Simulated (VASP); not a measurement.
Zr3H, 4 atoms in the cell. The structure is trigonal, space group R-3m (No. 166). The conventional cell has a = 5.952 Å, b = 5.952 Å, c = 7.427 Å, α = 90.00°, β = 90.00°, γ = 120.00°. Zr (site symmetry 2/m) has 8 Zr at 2.98 to 3.01 Å and 4 H at 2.98 to 3.01 Å within 3.9 Å. H (site symmetry -3m) has 12 Zr at 2.98 to 3.01 Å within 3.9 Å. The cell was generated, and may not be a known phase.

* Program: VASP 6.6.1
* Task: single point
* Functional: PBE
* Potentials or basis: VASP PAW PBE potentials, release 64 (Zr_sv, H)
* Cutoff: 500 eV
* k mesh: 5 × 5 × 5
* Occupations: gaussian, width 0.2 eV
* Spin: no spin polarisation
* Dipole correction: no
* Further INCAR settings: ALGO = Normal; EDIFF = 1e-06; NBANDS = 26

Potentials or basis: VASP PAW PBE potentials, release 64 (Zr_sv, H).

Launch:

```sh
$ cat potpaw_PBE.64/Zr_sv/POTCAR potpaw_PBE.64/H/POTCAR > POTCAR
$ mpirun -np 1 vasp_std > vasp.out
```

Hardware: 1 thread of Intel Xeon 8481C, on a shared host.

How long does it take, and how much memory?

Run time: 22 s on 1 thread of Intel Xeon 8481C, on a shared host, peak memory 0.18 GiB. Counts: scf iterations 13, k points 19.
